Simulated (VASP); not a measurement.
# Mg16O in VASP: further runs

Runs on Mg16O. Level: PBE. Tasks: single point.

Everything below comes from runs of VASP 6.6.1. Logs are shortened: lines on timing, memory, paths and dates and some standing lists are left out, and cuts for length are marked.

**1. The cell of the first run**

The cell holds a slab with vacuum, 17 atoms: a = 6.420 Å, b = 6.420 Å, c = 24.715 Å, α = 90.00°, β = 90.00°, γ = 120.00°.

**2. Single point, PBE**

The input, INCAR:

```
SYSTEM = Mg16O
PREC = Accurate ; ENCUT = 520
EDIFF = 1E-7 ; ISMEAR = 0
SIGMA = 0.1 ; LREAL = Auto
LASPH = .True. ; NELM = 80
ALGO = Normal ; ISIF = 2
LWAVE = .False. ; LCHARG = .False.
LDIPOL = .True. ; IDIPOL = 3
DIPOL = 0.5 0.5 0.334 ; GGA = PE
NBANDS = 33
```

The input, KPOINTS:

```
Automatic mesh
0
Gamma
  6 6 1
  0 0 0
```

The input, POSCAR:

```
Mg16O
1.0
    6.4201385705      0.0000000000      0.0000000000
   -3.2100692852      5.5600030979      0.0000000000
    0.0000000000      0.0000000000     24.7147783802
Mg O
16 1
Direct
    0.3333333333      0.1666666667      0.1618464847
    0.3333333333      0.6666666667      0.1618464847
    0.8333333333      0.1666666667      0.1618464847
    0.8333333333      0.6666666667      0.1618464847
    0.1666666667      0.3333333333      0.2657906286
    0.1666666667      0.8333333333      0.2657906286
    0.6666666667      0.3333333333      0.2657906286
    0.6666666667      0.8333333333      0.2657906286
    0.3333333333      0.1666666667      0.3682830748
    0.3333333333      0.6666666667      0.3682830748
    0.8333333333      0.1666666667      0.3682830748
    0.8333333333      0.6666666667      0.3682830748
    0.1666666667      0.3333333333      0.4739989249
    0.1666666667      0.8333333333      0.4739989249
    0.6666666667      0.3333333333      0.4739989249
    0.6666666667      0.8333333333      0.4739989249
    0.4444444444      0.0555555556      0.6006437991
```

Potentials or basis: VASP PAW PBE potentials, release 64 (Mg, O).

Command:

```bash
$ cat potpaw_PBE.64/Mg/POTCAR potpaw_PBE.64/O/POTCAR > POTCAR
$ mpirun -np 1 vasp_std > vasp.out
```

OUTCAR:

```text
SYSTEM = Mg16O
   PREC = Accurate
   ENCUT = 520
   EDIFF = 1E-7
   ISMEAR = 0
   LREAL = Auto
   LASPH = .True.
   NELM = 80
   ISIF = 2
   GGA = PE

 ion  position               nearest neighbor table
   1  0.333  0.167  0.162-   5 3.17   7 3.17   6 3.17   3 3.21   3 3.21   2 3.21   2 3.21   4 3.21
                             4 3.21
   2  0.333  0.667  0.162-   6 3.17   8 3.17   5 3.17   4 3.21   4 3.21   1 3.21   1 3.21   3 3.21
                             3 3.21
   3  0.833  0.167  0.162-   7 3.17   5 3.17   8 3.17   1 3.21   1 3.21   4 3.21   4 3.21   2 3.21
                             2 3.21
   4  0.833  0.667  0.162-   8 3.17   6 3.17   7 3.17   2 3.21   2 3.21   3 3.21   3 3.21   1 3.21
                             1 3.21
   5  0.167  0.333  0.266-   9 3.14  11 3.14  10 3.14   1 3.17   3 3.17   2 3.17   7 3.21   7 3.21
                             6 3.21   6 3.21   8 3.21   8 3.21
   6  0.167  0.833  0.266-  10 3.14  12 3.14   9 3.14   2 3.17   4 3.17   1 3.17   8 3.21   8 3.21
                             5 3.21   5 3.21   7 3.21   7 3.21
   7  0.667  0.333  0.266-  11 3.14   9 3.14  12 3.14   3 3.17   1 3.17   4 3.17   5 3.21   5 3.21
                             8 3.21   8 3.21   6 3.21   6 3.21
   8  0.667  0.833  0.266-  12 3.14  10 3.14  11 3.14   4 3.17   2 3.17   3 3.17   6 3.21   6 3.21
                             7 3.21   7 3.21   5 3.21   5 3.21
   9  0.333  0.167  0.368-   5 3.14   7 3.14   6 3.14  13 3.20  15 3.20  14 3.20  11 3.21  11 3.21
                            10 3.21  10 3.21  12 3.21  12 3.21
  10  0.333  0.667  0.368-   6 3.14   8 3.14   5 3.14  14 3.20  16 3.20  13 3.20  12 3.21  12 3.21
                             9 3.21   9 3.21  11 3.21  11 3.21
  11  0.833  0.167  0.368-   7 3.14   5 3.14   8 3.14  15 3.20  13 3.20  16 3.20   9 3.21   9 3.21
                            12 3.21  12 3.21  10 3.21  10 3.21
  12  0.833  0.667  0.368-   8 3.14   6 3.14   7 3.14  16 3.20  14 3.20  15 3.20  10 3.21  10 3.21
                            11 3.21  11 3.21   9 3.21   9 3.21
  13  0.167  0.333  0.474-   9 3.20  11 3.20  10 3.20  15 3.21  15 3.21  14 3.21  14 3.21  16 3.21
                            16 3.21
  14  0.167  0.833  0.474-  10 3.20  12 3.20   9 3.20  16 3.21  16 3.21  13 3.21  13 3.21  15 3.21
                            15 3.21
  15  0.667  0.333  0.474-  11 3.20   9 3.20  12 3.20  13 3.21  13 3.21  16 3.21  16 3.21  14 3.21
                            14 3.21
  16  0.667  0.833  0.474-  12 3.20  10 3.20  11 3.20  14 3.21  14 3.21  15 3.21  15 3.21  13 3.21
                            13 3.21
  17  0.444  0.056  0.601-

  LATTYP: Found a hexagonal cell.
 ALAT       =     6.4201385705
 C/A-ratio  =     3.8495708634

  Lattice vectors:

 A1 = (   6.4201385705,   0.0000000000,   0.0000000000)
 A2 = (  -3.2100692852,   5.5600030979,   0.0000000000)
 A3 = (   0.0000000000,   0.0000000000,  24.7147783802)

Analysis of symmetry for initial positions (statically):
[... 162 lines left out ...]
   IALGO  =     38    algorithm
   IMIX   =      4    mixing-type and parameters
     AMIX     =   0.40;   BMIX     =  1.00
     AMIX_MAG =   1.60;   BMIX_MAG =  1.00
  volume/ion in A,a.u.               =      51.90       350.21
  Fermi-wavevector in a.u.,A,eV,Ry     =   0.573866  1.084450  4.480703  0.329322
  Thomas-Fermi vector in A             =   1.615322
   LORBIT       =      0    0 simple, 1 ext, 2 COOP (PROOUT), +10 PAW based schemes
   GGA     = PE    functional components
   LHFCALC =     F    Hartree Fock is set to
   AEXX    =    0.0000 exact exchange contribution
   IVDW    =     0    specifies the selected vdW correction
   LEPSILON=     F    determine dielectric tensor
   LRPA    =     F    only Hartree local field effects (RPA)
 non-spin polarized calculation
 Gauss-broadening in eV      SIGMA  =   0.10
  energy-cutoff  :      520.00
  volume of cell :      882.22
 maximum number of plane-waves:     23826
   NGX = 23   NGY = 23   NGZ = 91

 dipolmoment           0.000000      0.000000     -0.399716 electrons x Angstroem

 number of electron      37.9999997 magnetization

 dipolmoment           0.000000      0.000000      0.706329 electrons x Angstroem

 Free energy of the ion-electron system (eV)
  ---------------------------------------------------
  ext. energy  EPLUGINS =         0.00000000
  ---------------------------------------------------
  free energy    TOTEN  =       -23.68781140 eV

  energy without entropy =      -23.58368115  energy(sigma->0) =      -23.63574628

 E-fermi :  -1.9076     XC(G=0):  -4.4197

 val. band max:       -1.9172941267   @ k =  -0.3333   0.3333   0.0000
 cond. band min:      -1.9050484185   @ k =   0.3333   0.0000   0.0000
 fundamental gap:      0.0122457082
 Fermi energy:        -1.9075543591

 k-point     1 :       0.0000    0.0000    0.0000
  band No.  band energies     occupation
      1     -16.7165      2.00000
      2      -8.5510      2.00000
      3      -7.7073      2.00000
      4      -6.3917      2.00000
      5      -4.5203      2.00000
      6      -3.8199      2.00000
[... 431 lines left out ...]
     30       1.0385      0.00000
     31       1.1442      0.00000
 [bands above 31 left out]

------------------------ aborting loop because EDIFF is reached ----------------------------------------

 vacuum level on the upper side and lower side of the slab       (xc-potential included)         1.729        -1.775

  FORCE on cell =-STRESS in cart. coord.  units (eV):
  Direction    XX          YY          ZZ          XY          YZ          ZX
  --------------------------------------------------------------------------------------
  -------------------------------------------------------------------------------------
  Total       -3.9925399     -4.0875171     -3.2697514     -0.0822527      0.0070728     -0.0122505
  in kB       -7.2507627     -7.4232486     -5.9381226     -0.1493772      0.0128448     -0.0222478
  external PRESSURE =      -6.8707113 kB  Pullay stress =       0.0000000 kB

 VOLUME and BASIS-vectors are now :
 -----------------------------------------------------------------------------
  energy-cutoff  :      520.00
  volume of cell :      882.22
      direct lattice vectors                 reciprocal lattice vectors
     6.420138570  0.000000000  0.000000000     0.155759878  0.089928007  0.000000000
    -3.210069285  5.560003098  0.000000000     0.000000000  0.179856015  0.000000000
     0.000000000  0.000000000 24.714778380     0.000000000  0.000000000  0.040461621

 POSITION                                       TOTAL-FORCE (eV/Angst)
 -----------------------------------------------------------------------------------
      1.60503      0.92667      4.00000         0.020526     -0.011851     -0.071477
     -0.00000      3.70667      4.00000        -0.000061      0.024628     -0.074324
      4.81510      0.92667      4.00000        -0.021359     -0.012261     -0.074324
      3.21007      3.70667      4.00000         0.000375     -0.000217     -0.086910
      0.00000      1.85333      6.56896         0.000141     -0.000082     -0.024400
     -1.60503      4.63334      6.56896         0.010815      0.007153     -0.005684
[... 9 lines left out ...]
      1.60503      4.63334     11.71478        -0.054563      0.031502      0.289100
      2.67506      0.30889     14.84478        -0.006134      0.003542     -1.618446
 -----------------------------------------------------------------------------------
    total drift:                                0.000054     -0.000031      0.010358

  FREE ENERGIE OF THE ION-ELECTRON SYSTEM (eV)
  ---------------------------------------------------
  free  energy   TOTEN  =       -23.6878113953 eV

  energy  without entropy=      -23.5836811549  energy(sigma->0) =      -23.63574628

 vacuum level on the upper side and lower side of the slab         5.392         1.813
```

Run time: 13 min. Hardware: 1 thread of AMD EPYC 9R45 (Zen 5), shared host; peak memory 0.91 GiB.

What came out:

```yaml
Free_energy: -23.6878 eV
Largest_force: 1.618 eV/Å
Band_gap_on_the_k_mesh: zero (bands 19 and 20 overlap by 0.52 eV)
```

Forces in eV/Å, atoms in the order of the input:
```
Mg   0.021 -0.012 -0.071
Mg   0.000  0.025 -0.074
Mg  -0.021 -0.012 -0.074
Mg   0.000  0.000 -0.087
Mg   0.000  0.000 -0.024
Mg   0.011  0.007 -0.006
Mg  -0.001 -0.013 -0.006
Mg  -0.011  0.006 -0.008
Mg   0.007 -0.004  0.104
Mg  -0.002  0.009  0.084
Mg  -0.009 -0.002  0.084
Mg   0.004 -0.003  0.054
Mg   0.020 -0.012  0.173
Mg   0.094  0.114  0.590
Mg  -0.052 -0.138  0.590
Mg  -0.055  0.032  0.289
O   -0.006  0.004 -1.618
```

**3. Single point, PBE**

The input, INCAR:

```
ALGO     = Normal         # electronic algorithm
DIPOL    = 0.5 0.5 0.330
EDIFF    = 1E-6           # SCF threshold, eV
ENCUT    = 520            # plane-wave cutoff, eV
GGA      = PE             # functional
IDIPOL   = 3            
ISIF     = 2              # what is computed and relaxed
ISMEAR   = 0              # smearing method
LASPH    = True           # aspherical terms in the spheres
LCHARG   = False          # write CHGCAR
LDIPOL   = True         
LREAL    = Auto         
LWAVE    = False          # write WAVECAR
NBANDS   = 33             # bands
NELM     = 60             # most SCF steps
PREC     = Accurate       # precision mode
SIGMA    = 0.1            # smearing width, eV
```

The input, KPOINTS:

```
k-points
0
Gamma
  6 6 1
```

Changes to POSCAR since step 2:

```diff
@@ -24,2 +24,2 @@
     0.6666666667      0.8333333333      0.4739989249
-    0.4444444444      0.0555555556      0.6006437991
+    0.5555555556     -0.0555555556      0.5290267296
```

Potentials or basis: VASP PAW PBE potentials, release 64 (Mg, O).

Command:

```bash
$ cat potpaw_PBE.64/Mg/POTCAR potpaw_PBE.64/O/POTCAR > POTCAR
$ mpirun -np 1 vasp_std > vasp.out
```

OUTCAR:

```text
EDIFF = 1E-6
   ENCUT = 520
   GGA = PE
   ISIF = 2
   ISMEAR = 0
   LASPH = True
   LREAL = Auto
   NELM = 60
   PREC = Accurate

 ion  position               nearest neighbor table
   1  0.333  0.167  0.162-   5 3.17   7 3.17   6 3.17   3 3.21   3 3.21   2 3.21   2 3.21   4 3.21
                             4 3.21
   2  0.333  0.667  0.162-   6 3.17   8 3.17   5 3.17   4 3.21   4 3.21   1 3.21   1 3.21   3 3.21
                             3 3.21
   3  0.833  0.167  0.162-   7 3.17   5 3.17   8 3.17   1 3.21   1 3.21   4 3.21   4 3.21   2 3.21
                             2 3.21
   4  0.833  0.667  0.162-   8 3.17   6 3.17   7 3.17   2 3.21   2 3.21   3 3.21   3 3.21   1 3.21
                             1 3.21
   5  0.167  0.333  0.266-   9 3.14  11 3.14  10 3.14   1 3.17   3 3.17   2 3.17   7 3.21   7 3.21
                             6 3.21   6 3.21   8 3.21   8 3.21
   6  0.167  0.833  0.266-  10 3.14  12 3.14   9 3.14   2 3.17   4 3.17   1 3.17   8 3.21   8 3.21
                             5 3.21   5 3.21   7 3.21   7 3.21
   7  0.667  0.333  0.266-  11 3.14   9 3.14  12 3.14   3 3.17   1 3.17   4 3.17   5 3.21   5 3.21
                             8 3.21   8 3.21   6 3.21   6 3.21
   8  0.667  0.833  0.266-  12 3.14  10 3.14  11 3.14   4 3.17   2 3.17   3 3.17   6 3.21   6 3.21
                             7 3.21   7 3.21   5 3.21   5 3.21
   9  0.333  0.167  0.368-   5 3.14   7 3.14   6 3.14  13 3.20  15 3.20  14 3.20  11 3.21  11 3.21
                            10 3.21  10 3.21  12 3.21  12 3.21
[... 678 lines left out ...]
  FORCE on cell =-STRESS in cart. coord.  units (eV):
  Direction    XX          YY          ZZ          XY          YZ          ZX
  --------------------------------------------------------------------------------------
  -------------------------------------------------------------------------------------
  Total       -4.4839162     -4.9836955     -0.4178288     -0.4328215      1.3736632     -2.3792544
  in kB       -8.1431403     -9.0507782     -0.7588095     -0.7860375      2.4946791     -4.3209109
  external PRESSURE =      -5.9842427 kB  Pullay stress =       0.0000000 kB

 VOLUME and BASIS-vectors are now :
 -----------------------------------------------------------------------------
  energy-cutoff  :      520.00
  volume of cell :      882.22
      direct lattice vectors                 reciprocal lattice vectors
     6.420138570  0.000000000  0.000000000     0.155759878  0.089928007  0.000000000
    -3.210069285  5.560003098  0.000000000     0.000000000  0.179856015  0.000000000
     0.000000000  0.000000000 24.714778380     0.000000000  0.000000000  0.040461621

 POSITION                                       TOTAL-FORCE (eV/Angst)
 -----------------------------------------------------------------------------------
      1.60503      0.92667      4.00000         0.022338     -0.012897     -0.054854
     -0.00000      3.70667      4.00000        -0.010893      0.013291     -0.044305
      4.81510      0.92667      4.00000        -0.016957      0.002788     -0.044305
      3.21007      3.70667      4.00000         0.008132     -0.004695     -0.061289
      0.00000      1.85333      6.56896         0.005367     -0.003099      0.013538
     -1.60503      4.63334      6.56896         0.009402      0.001387     -0.020968
[... 9 lines left out ...]
      1.60503      4.63334     11.71478         0.472302     -0.272684     -0.162075
      0.53501      5.25111     13.07478        -1.700959      0.982049     -1.260020
 -----------------------------------------------------------------------------------
    total drift:                               -0.000674      0.000389      0.012846

  FREE ENERGIE OF THE ION-ELECTRON SYSTEM (eV)
  ---------------------------------------------------
  free  energy   TOTEN  =       -28.6329081896 eV

  energy  without entropy=      -28.6089472357  energy(sigma->0) =      -28.62092771

 vacuum level on the upper side and lower side of the slab         3.683         2.255
```

OSZICAR:

```text
N       E                     dE             d eps       ncg     rms          rms(c)
DAV:   1     0.129624823607E+03    0.12962E+03   -0.99830E+03   858   0.764E+02
DAV:   2     0.257718427319E+00   -0.12937E+03   -0.12138E+03  1132   0.119E+02
DAV:   3    -0.314086523562E+02   -0.31666E+02   -0.30702E+02  1348   0.472E+01
[... 18 lines left out ...]
DAV:  22    -0.286328947041E+02   -0.17957E-04   -0.10949E-05   955   0.147E-02    0.166E-03
DAV:  23    -0.286329013552E+02   -0.66511E-05   -0.38268E-06  1001   0.721E-03    0.294E-03
DAV:  24    -0.286329052823E+02   -0.39272E-05   -0.31037E-07   573   0.260E-03    0.165E-03
DAV:  25    -0.286329079101E+02   -0.26278E-05   -0.49842E-07   756   0.208E-03    0.632E-04
DAV:  26    -0.286329081896E+02   -0.27949E-06   -0.11515E-07   649   0.126E-03
   1 F= -.28632908E+02 E0= -.28620928E+02  d E =-.239610E-01
```

It took 9.1 min on 1 thread of AMD EPYC 9R45 (Zen 5), shared host; peak memory 0.9 GiB.

What came out:

```yaml
Free_energy: -28.6329 eV
Largest_force: 2.334 eV/Å
Band_gap_on_the_k_mesh: zero (bands 19 and 20 overlap by 1.12 eV)
```

Forces on the atoms (eV/Å):
```
Mg   0.022 -0.013 -0.055
Mg  -0.011  0.013 -0.044
Mg  -0.017  0.003 -0.044
Mg   0.008 -0.005 -0.061
Mg   0.005 -0.003  0.014
Mg   0.009  0.001 -0.021
Mg   0.004 -0.009 -0.021
Mg  -0.004  0.002 -0.047
Mg   0.001 -0.001  0.098
Mg  -0.003 -0.016  0.021
Mg   0.012  0.010  0.021
Mg  -0.020  0.012  0.114
Mg   0.012 -0.007 -0.057
Mg   0.951  0.251  0.752
Mg   0.258 -0.949  0.752
Mg   0.472 -0.273 -0.162
O   -1.701  0.982 -1.260
```

Levels at points of the mesh, in eV from the Fermi level:
| k point | band 17 | band 18 | band 19 | band 20 | band 21 | band 22 |
| --- | --- | --- | --- | --- | --- | --- |
| (0.00, 0.00, 0.00) | -1.09 | -0.91 | -0.78 | -0.64 | -0.55 | 0.25 |
| (0.50, 0.00, 0.00) | -0.63 | -0.37 | 0.48 | 0.51 | 0.83 | 1.17 |
| (0.50, 0.50, 0.00) | -0.55 | -0.40 | 0.48 | 0.50 | 0.93 | 1.03 |

(Continued in part 2 of 2.)

The gap in the log of VASP goes by the Fermi energy; the results here count the filled bands.